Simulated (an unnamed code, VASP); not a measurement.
Given: the input of a run of the unnamed code on ZrN.

Contents of input.yaml:

```yaml
crystal:
  lattice:
    - [0.0, 2.3, 2.3]
    - [2.3, 0.0, 2.3]
    - [2.3, 2.3, 0.0]
  atoms:
    - { symbol: Zr, position: [0.5, 0.5, 0.5] }
    - { symbol: "N", position: [0.0, 0.0, 0.0] }
kpoints:
  mp_grid: { grid: [4, 4, 4] }
scf:
  occupations: { method: fermi_dirac, width: 0.03 }
hamiltonian:
  xc: pbe
  pseudopotentials: { kind: all_electron, lapw: { basis_error: 0.002 } }
output:
  forces: true
  stress: true
  eigenvalues: true
```

Potentials or basis: all-electron LAPW, scalar-relativistic.

Run with:

```sh
$ dft run input.yaml --threads 1 --pin off --max-ram 3072MiB --backend cpu --events-out ev --progress --plain --runs-dir out
```

Question: Translate it to VASP 6.6.1. Potentials there: VASP PAW PBE potentials, release 64 (Zr_sv, N).

Answer: As run (the cutoff follows the program's own potentials):

INCAR

```
ALGO = Normal
EDIFF = 1E-6
ENCUT = 600
GGA = PE
GGA_COMPAT = False
ISIF = 2
ISMEAR = -1
LASPH = True
LCHARG = False
LREAL = False
LWAVE = False
NBANDS = 16
NELM = 120
PREC = Accurate
SIGMA = 0.03
```

KPOINTS

```
k-points
0
Gamma
  4 4 4
```

File POSCAR:

```
ZrN
1.0
    0.0000000000      2.3000000000      2.3000000000
    2.3000000000      0.0000000000      2.3000000000
    2.3000000000      2.3000000000      0.0000000000
Zr N
1 1
Direct
    0.5000000000      0.5000000000      0.5000000000
    0.0000000000      0.0000000000      0.0000000000
```

Potentials or basis: VASP PAW PBE potentials, release 64 (Zr_sv, N).

Command:

```console
$ cat potpaw_PBE.64/Zr_sv/POTCAR potpaw_PBE.64/N/POTCAR > POTCAR
$ mpirun -np 1 vasp_std > vasp.out
```

Both were run:

|  | VASP | unnamed code | unnamed code less VASP |
| --- | --- | --- | --- |
| gap on the k mesh at the Fermi level (eV) | none | none | - |
| pressure (GPa) | -0.5 | -0.6 | -0.09 |

A gap of «none» marks a metal or a gap that the smearing closes. The unnamed code ran all-electron here, and VASP with PAW potentials.

The k mesh is coarse, so the values compare programs but aren't converged. Noted on the unnamed code's run: the k mesh is thin for a metal, which can move the energy by tens of meV per atom.

Time and hardware:

|  | unnamed code | VASP |
| --- | --- | --- |
| wall time | 15 s | not given |
| run on | 1 thread | 1 core |
| processor | Intel Xeon Platinum 8259CL (Skylake/Cascade Lake) | AMD EPYC 9R45 (Zen 5) |
| launch command | `dft run input.yaml --threads 1 --pin off --max-ram 3072MiB --backend cpu --events-out ev --progress --plain --runs-dir out` | `mpirun -np 1 vasp_std > vasp.out` |

Each run was timed once on a shared host, so it is rough. A time includes anything else that the run computed. The unnamed code was a development build. These times show the scale of the cost.
